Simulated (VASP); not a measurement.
# HfSi3O2 (Cmcm) in VASP: relaxation of cell and atoms with PBE

Aim: the relaxation of cell and atoms of HfSi3O2 with PBE.

All numbers are computed with VASP 6.6.1; they aren't measurements. Logs are shortened: lines on timing, memory, paths and dates and some standing lists are left out, and cuts for length are marked.

## (1) The cell of the first run

It takes space group Cmcm (No. 63, orthorhombic). The conventional cell has a = 3.650 Å, b = 23.800 Å, c = 3.650 Å, α = 90.00°, β = 90.00°, γ = 90.00°. Hf (site symmetry m2m) has 4 O at 2.13 Å and 4 Si at 2.85 Å within 2.9 Å. Si (site symmetry m2m) has 4 Si at 2.58 Å and 4 Hf at 2.85 Å and 2 O at 3.28 Å within 3.4 Å. Si (site symmetry m2m) has 1 O at 1.71 Å within 2.3 Å. Within 2.3 Å of Si (site symmetry m2m) lie 1 O at 1.71 Å. Within 2.3 Å of O (site symmetry m2m) lie 1 Si at 1.71 Å and 2 Hf at 2.13 Å. O (site symmetry m2m) has 1 Si at 1.71 Å and 2 Hf at 2.13 Å within 2.3 Å.

## (2) Relaxation of cell and atoms, PBE

INCAR

```
SYSTEM = HfSi3O2
  ALGO = Normal
  EDIFF = 1E-6
  EDIFFG = -0.08
  ENCUT = 600
  GGA = PE
  IBRION = 2
  ISIF = 3
  ISMEAR = 0
  LASPH = .True.
  LCHARG = .False.
  LREAL = .False.
  LWAVE = .False.
  NELM = 60
  NSW = 36
  PREC = Accurate
  SIGMA = 0.2
```

KPOINTS

```
k-points
0
Gamma
  5 5 5
  0 0 0
```

POSCAR

```
HfSi3O2
1.0
    1.8250000000    -11.9000000000      0.0000000000
    1.8250000000     11.9000000000      0.0000000000
    0.0000000000      0.0000000000      3.6500000000
Hf Si O
2 6 4
Direct
    0.1580000000      0.8420000000      0.2500000000
    0.8420000000      0.1580000000      0.7500000000
    0.2500000000      0.7500000000      0.7500000000
    0.7500000000      0.2500000000      0.2500000000
    0.5400000000      0.4600000000      0.2500000000
    0.0400000000      0.9600000000      0.7500000000
    0.4600000000      0.5400000000      0.7500000000
    0.9600000000      0.0400000000      0.2500000000
    0.6120000000      0.3880000000      0.2500000000
    0.1120000000      0.8880000000      0.7500000000
    0.3880000000      0.6120000000      0.7500000000
    0.8880000000      0.1120000000      0.2500000000
```

Potentials or basis: VASP PAW PBE potentials, release 64 (Hf_pv, Si, O).

Started as:

```console
cat potpaw_PBE.64/Hf_pv/POTCAR potpaw_PBE.64/Si/POTCAR potpaw_PBE.64/O/POTCAR > POTCAR
mpirun -np 1 vasp_std > vasp.out
```

OUTCAR:

```text
SYSTEM = HfSi3O2
   EDIFF = 1E-6
   EDIFFG = -0.08
   ENCUT = 600
   GGA = PE
   IBRION = 2
   ISIF = 3
   ISMEAR = 0
   LASPH = .True.
   LREAL = .False.
   NELM = 60
   NSW = 36
   PREC = Accurate

 ion  position               nearest neighbor table
   1  0.158  0.842  0.250-   9 2.13  10 2.13  10 2.13   9 2.13   3 2.85   3 2.85   4 2.85   4 2.85
                             6 3.35   6 3.35   5 3.35   5 3.35
   2  0.842  0.158  0.750-  11 2.13  12 2.13  12 2.13  11 2.13   4 2.85   4 2.85   3 2.85   3 2.85
                             8 3.35   8 3.35   7 3.35   7 3.35
   3  0.250  0.750  0.750-   4 2.58   4 2.58   4 2.58   4 2.58   1 2.85   2 2.85   2 2.85   1 2.85

   4  0.750  0.250  0.250-   3 2.58   3 2.58   3 2.58   3 2.58   2 2.85   1 2.85   1 2.85   2 2.85

   5  0.540  0.460  0.250-   9 1.71   6 2.58   6 2.58   6 2.58   6 2.58   7 2.64   8 2.64   8 2.64
                             7 2.64   1 3.35   1 3.35
   6  0.040  0.960  0.750-  10 1.71   5 2.58   5 2.58   5 2.58   5 2.58   8 2.64   7 2.64   7 2.64
                             8 2.64   1 3.35   1 3.35
   7  0.460  0.540  0.750-  11 1.71   8 2.58   8 2.58   8 2.58   8 2.58   6 2.64   6 2.64   5 2.64
                             5 2.64   2 3.35   2 3.35
   8  0.960  0.040  0.250-  12 1.71   7 2.58   7 2.58   7 2.58   7 2.58   5 2.64   5 2.64   6 2.64
                             6 2.64   2 3.35   2 3.35
   9  0.612  0.388  0.250-   5 1.71   1 2.13   1 2.13
  10  0.112  0.888  0.750-   6 1.71   1 2.13   1 2.13
  11  0.388  0.612  0.750-   7 1.71   2 2.13   2 2.13
  12  0.888  0.112  0.250-   8 1.71   2 2.13   2 2.13

  LATTYP: Found a base centered orthorhombic cell.
 ALAT       =     3.6500000000
 B/A-ratio  =     6.5205479452
 C/A-ratio  =     1.0000000000

  Lattice vectors:

 A1 = (   1.8250000000, -11.9000000000,   0.0000000000)
 A2 = (   1.8250000000,  11.9000000000,   0.0000000000)
 A3 = (   0.0000000000,   0.0000000000,   3.6500000000)

Analysis of symmetry for initial positions (statically):
=====================================================================
 Subroutine PRICEL returns:
 Original cell was already a primitive cell.

 Routine SETGRP: Setting up the symmetry group for a
 base centered orthorhombic supercell.

 Subroutine GETGRP returns: Found  8 space group operations
 (whereof  4 operations were pure point group operations)
 out of a pool of  8 trial point group operations.

The static configuration has the point symmetry C_2h.
 The point group associated with its full space group is D_2h.

Analysis of symmetry for dynamics (positions and initial velocities):
[... 154 lines left out ...]
  Fermi-wavevector in a.u.,A,eV,Ry     =   1.234621  2.333095 20.739203  1.524288
  Thomas-Fermi vector in A             =   2.369303
   LORBIT       =      0    0 simple, 1 ext, 2 COOP (PROOUT), +10 PAW based schemes
   GGA     = PE    functional components
   LHFCALC =     F    Hartree Fock is set to
   AEXX    =    0.0000 exact exchange contribution
   IVDW    =     0    specifies the selected vdW correction
   LEPSILON=     F    determine dielectric tensor
   LRPA    =     F    only Hartree local field effects (RPA)
 conjugate gradient relaxation of ions
 non-spin polarized calculation
 Gauss-broadening in eV      SIGMA  =   0.20
  energy-cutoff  :      600.00
  volume of cell :      158.54
 maximum number of plane-waves:      5326
   NGX = 49   NGY = 49   NGZ = 15

--------------------------------------- Ionic step        1  -------------------------------------------

 number of electron      67.9999986 magnetization

 Free energy of the ion-electron system (eV)
  ---------------------------------------------------
  ext. energy  EPLUGINS =         0.00000000
  ---------------------------------------------------
  free energy    TOTEN  =       -86.95858000 eV

  energy without entropy =      -86.90130055  energy(sigma->0) =      -86.92994027

------------------------ aborting loop because EDIFF is reached ----------------------------------------

  FORCE on cell =-STRESS in cart. coord.  units (eV):
  Direction    XX          YY          ZZ          XY          YZ          ZX
  --------------------------------------------------------------------------------------
  -------------------------------------------------------------------------------------
  Total        7.5448081      4.1568826      7.4688579      0.0000000     -0.0000000      0.0000000
  in kB       76.2475849     42.0093202     75.4800340      0.0000000     -0.0000000      0.0000000
  external PRESSURE =      64.5789797 kB  Pullay stress =       0.0000000 kB
[... 119 lines left out ...]
  FREE ENERGIE OF THE ION-ELECTRON SYSTEM (eV)
  ---------------------------------------------------
  free  energy   TOTEN  =       -87.4949264977 eV

  energy  without entropy=      -87.4417653190  energy(sigma->0) =      -87.46834591

[... ionic steps 4 to 15 ...]

--------------------------------------- Ionic step       16  -------------------------------------------

 number of electron      67.9999989 magnetization

------------------------ aborting loop because EDIFF is reached ----------------------------------------
[... 87 lines left out ...]
--------------------------------------- Ionic step       18  -------------------------------------------

 number of electron      67.9999989 magnetization

 Free energy of the ion-electron system (eV)
  ---------------------------------------------------
  ext. energy  EPLUGINS =         0.00000000
  ---------------------------------------------------
  free energy    TOTEN  =       -87.93513649 eV

  energy without entropy =      -87.87057505  energy(sigma->0) =      -87.90285577

 E-fermi :   7.1395     XC(G=0): -10.7924

 val. band max:        7.1392811760   @ k =   0.2000  -0.0000   0.0000
 cond. band min:       7.1398893878   @ k =  -0.4000   0.4000   0.0000
 fundamental gap:      0.0006082118
 Fermi energy:         7.1395194543

 k-point     1 :       0.0000    0.0000    0.0000
  band No.  band energies     occupation
      1     -24.8085      2.00000
      2     -24.8052      2.00000
      3     -24.7271      2.00000
      4     -24.7269      2.00000
      5     -24.7250      2.00000
      6     -24.7248      2.00000
[... 1045 lines left out ...]
     40       9.5670      0.00000
     41      10.1782      0.00000

 [... further k-points ...]

------------------------ aborting loop because EDIFF is reached ----------------------------------------

  FORCE on cell =-STRESS in cart. coord.  units (eV):
  Direction    XX          YY          ZZ          XY          YZ          ZX
  --------------------------------------------------------------------------------------
  -------------------------------------------------------------------------------------
  Total        0.0642771     -0.2070521      0.1962432      0.0000000      0.0000000      0.0000000
  in kB        0.5974365     -1.9244868      1.8240212      0.0000000      0.0000000      0.0000000
  external PRESSURE =       0.1656570 kB  Pullay stress =       0.0000000 kB
[... 27 lines left out ...]
  FREE ENERGIE OF THE ION-ELECTRON SYSTEM (eV)
  ---------------------------------------------------
  free  energy   TOTEN  =       -87.9351364929 eV

  energy  without entropy=      -87.8705750513  energy(sigma->0) =      -87.90285577

 reached required accuracy - stopping structural energy minimisation
```

OSZICAR:

```text
N       E                     dE             d eps       ncg     rms          rms(c)
DAV:   1     0.379883617418E+03    0.37988E+03   -0.37745E+04  2214   0.173E+03
DAV:   2    -0.619736002267E+02   -0.44186E+03   -0.42939E+03  2711   0.355E+02
DAV:   3    -0.961938365363E+02   -0.34220E+02   -0.33832E+02  2756   0.850E+01
[... 185 lines left out ...]
DAV:   4    -0.879351441939E+02    0.11851E-03   -0.28573E-04  2840   0.966E-02    0.596E-02
DAV:   5    -0.879351352506E+02    0.89432E-05   -0.49073E-05  2652   0.358E-02    0.405E-02
DAV:   6    -0.879351380655E+02   -0.28149E-05   -0.29421E-05  2601   0.265E-02    0.122E-02
DAV:   7    -0.879351362579E+02    0.18076E-05   -0.11524E-05  2732   0.177E-02    0.536E-03
DAV:   8    -0.879351364929E+02   -0.23492E-06   -0.17486E-06  1501   0.600E-03
  18 F= -.87935136E+02 E0= -.87902856E+02  d E =-.529793E-02
```

Run time: 61 min. Hardware: 1 thread of Intel Xeon 6975P-C (Granite Rapids), shared host; peak memory 0.76 GiB.

What came out:

| Property | Result |
| --- | --- |
| Free energy | -87.9351 eV |
| Relaxed volume | 14.36 Å³/atom |
| Relaxed cell | a = 12.494 Å, b = 12.494 Å, c = 3.735 Å, α = 90.00°, β = 90.00°, γ = 162.80° |
| Space group after relaxing (to 0.1 Å) | Cmcm (No. 63) |
| Energy gained by relaxing | 81.4 meV/atom |
| Ionic steps | 18 |
| Pressure after relaxing | 0.0 GPa |
| Largest force after relaxing | 0.065 eV/Å |
| Band gap on the k mesh | zero (bands 34 and 35 overlap by 2.40 eV) |

Forces in eV/Å, atoms in the order of the input:
```
Hf   0.000  0.039  0.000
Hf   0.000 -0.039  0.000
Si   0.000 -0.046  0.000
Si   0.000  0.046  0.000
Si   0.000  0.025  0.000
Si   0.000  0.007  0.000
Si   0.000 -0.025  0.000
Si   0.000 -0.007  0.000
O    0.000 -0.003  0.000
O    0.000  0.065  0.000
O    0.000  0.003  0.000
O    0.000 -0.065  0.000
```

Stress tensor (GPa, compression positive):
```
 0.06  0.00  0.00
 0.00 -0.19  0.00
 0.00  0.00  0.18
```

Step by step:
| step | energy change (eV) | largest force (eV/Å) | pressure (GPa) | volume (Å³) |
| --- | --- | --- | --- | --- |
| 1 | 0.0000 | 1.8279 | 6.46 | 158.54 |
| 2 | -0.5362 | 0.6762 | -2.65 | 171.06 |
| 3 | -0.5363 | 0.6803 | -2.74 | 171.20 |
| 4 | -0.5960 | 0.8874 | 2.21 | 168.34 |
| 5 | -0.6218 | 0.3561 | 0.35 | 169.36 |
| 6 | -0.6560 | 0.3346 | 0.33 | 169.66 |
| 7 | -0.7563 | 0.5971 | 0.27 | 170.57 |
| 8 | -0.8364 | 0.9288 | 0.01 | 172.38 |
| 9 | -0.8488 | 0.9138 | -0.04 | 172.52 |
| 10 | -0.8795 | 0.8602 | -0.10 | 172.93 |
| 11 | -0.8953 | 0.7091 | 0.01 | 173.76 |
| 12 | -0.8984 | 0.7606 | -0.05 | 173.51 |
| 13 | -0.9150 | 0.6622 | -0.09 | 173.45 |
| 14 | -0.9521 | 0.3589 | -0.19 | 173.25 |
| 15 | -0.9672 | 0.3188 | -0.29 | 172.86 |
| 16 | -0.9713 | 0.1437 | -0.27 | 172.99 |
| 17 | -0.9751 | 0.0933 | -0.14 | 172.70 |
| 18 | -0.9766 | 0.0653 | 0.02 | 172.38 |

Final structure:
```yaml
crystal:
  lattice:
    - [1.86793, -12.35368, 0.00000]
    - [1.86793, 12.35368, 0.00000]
    - [0.00000, 0.00000, 3.73498]
  atoms:
    - { symbol: Hf, position: [0.15852, 0.84148, 0.25000] }
    - { symbol: Hf, position: [0.84148, 0.15852, 0.75000] }
    - { symbol: Si, position: [0.24969, 0.75031, 0.75000] }
    - { symbol: Si, position: [0.75031, 0.24969, 0.25000] }
    - { symbol: Si, position: [0.54919, 0.45081, 0.25000] }
    - { symbol: Si, position: [0.04927, 0.95073, 0.75000] }
    - { symbol: Si, position: [0.45081, 0.54919, 0.75000] }
    - { symbol: Si, position: [0.95073, 0.04927, 0.25000] }
    - { symbol: O, position: [0.62055, 0.37945, 0.25000] }
    - { symbol: O, position: [0.12071, 0.87929, 0.75000] }
    - { symbol: O, position: [0.37945, 0.62055, 0.75000] }
    - { symbol: O, position: [0.87929, 0.12071, 0.25000] }
```

Caveat: spin-orbit coupling is left out, which moves the levels of the heavy elements; the relaxation stopped at a loose force limit of 0.08 eV/Å, so its end isn't a converged minimum.
